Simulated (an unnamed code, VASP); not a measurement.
**Sc5SbSe2: VASP beside the unnamed code**

File INCAR:

```
  ALGO = Normal
  EDIFF = 1E-6
  EDIFFG = -0.08
  ENCUT = 600
  GGA = PE
  IBRION = 2
  ISIF = 3
  ISMEAR = 0
  LASPH = True
  LCHARG = False
  LREAL = False
  LWAVE = False
  NELM = 60
  NSW = 36
  PREC = Accurate
  SIGMA = 0.2
```

File KPOINTS:

```
k-points
0
Gamma
  3 3 4
```

Contents of POSCAR:

```
Sc5SbSe2
1.0
    6.7312173300      0.0000000000      0.0000000000
   -3.3656086600      5.8294052000      0.0000000000
    0.0000000000      0.0000000000      4.8683907400
Sc Sb Se
5 1 2
Direct
    0.5000000000      0.0000000000      0.5000000000
    0.0000000000      0.5000000000      0.5000000000
    0.5000000000      0.5000000000      0.5000000000
    0.3333333300      0.6666666700      0.0000000000
    0.6666666700      0.3333333300      0.0000000000
    0.0000000000      0.0000000000      0.0000000000
    0.3333333300      0.6666666700      0.5000000000
    0.6666666700      0.3333333300      0.5000000000
```

Input for the unnamed code:

```yaml
crystal:
  lattice:
    - [6.73121733, 0.0, 0.0]
    - [-3.36560866, 5.8294052, 0.0]
    - [0.0, 0.0, 4.86839074]
  atoms:
    - { symbol: Sc, position: [0.5, 0.0, 0.5] }
    - { symbol: Sc, position: [0.0, 0.5, 0.5] }
    - { symbol: Sc, position: [0.5, 0.5, 0.5] }
    - { symbol: Sc, position: [0.33333333, 0.66666667, 0.0] }
    - { symbol: Sc, position: [0.66666667, 0.33333333, 0.0] }
    - { symbol: Sb, position: [0.0, 0.0, 0.0] }
    - { symbol: Se, position: [0.33333333, 0.66666667, 0.5] }
    - { symbol: Se, position: [0.66666667, 0.33333333, 0.5] }
basis:
  ecutwfc: 420
kpoints:
  mp_grid: { grid: [3, 3, 4] }
hamiltonian:
  xc: pbe
scf:
  occupations: { method: gaussian, width: 0.2 }
  lower_state_search: "off"
output:
  forces: true
  stress: true
  eigenvalues: true
relax:
  adjacent_minimum: "off"
  f_tol: 0.08
  max_steps: 16
  cell: { stress_tol: 0.8 }
```

Alike in both runs: task relaxation of cell and atoms; functional PBE; k mesh 3 × 3 × 4; occupations gaussian, width 0.2 eV; no spin polarisation.

|  | VASP | unnamed code |
| --- | --- | --- |
| version | VASP 6.6.1 | unnamed code |
| potentials or method | VASP PAW PBE potentials, release 64 (Sc_sv, Sb, Se), cutoff 600 eV | scalar-relativistic, plane waves, PAW |
| valence electrons in the cell | 72 | 102 |

|  | VASP | unnamed code | unnamed code less VASP |
| --- | --- | --- | --- |
| gap on the k mesh at the Fermi level, each at its own relaxed structure (eV) | none | none | - |
| relaxed volume (Å³/atom) | 40.32 | 40.43 | +0.114 |
| relaxed cell length with the largest relative difference (Å) | 8.589 | 8.605 | +0.0160 |

A gap of «none» marks a metal or a gap that the smearing closes. VASP's potentials hold 72 valence electrons a cell and the unnamed code's 102, so a difference there can come from the potentials and not from the codes.

Neither program's run includes spin-orbit coupling. Noted on VASP's run: the volume moved by over 15 %.

Run times:

|  | VASP | unnamed code |
| --- | --- | --- |
| wall time | not given | 123 s |
| run on | 1 core | 1 thread |
| processor | Intel Xeon 6975P-C (Granite Rapids) | Arm Neoverse V2 |
| launch command | `mpirun -np 1 vasp_std > vasp.out` | `dft run input.yaml --threads 1 --pin off --max-ram 2560MiB --backend cpu --events-out ev --progress --plain --runs-dir out` |

Each time is that of a single run on a shared host, so it is rough. The unnamed code's time covers its whole relaxation, of 10 steps. The unnamed code was a development build.
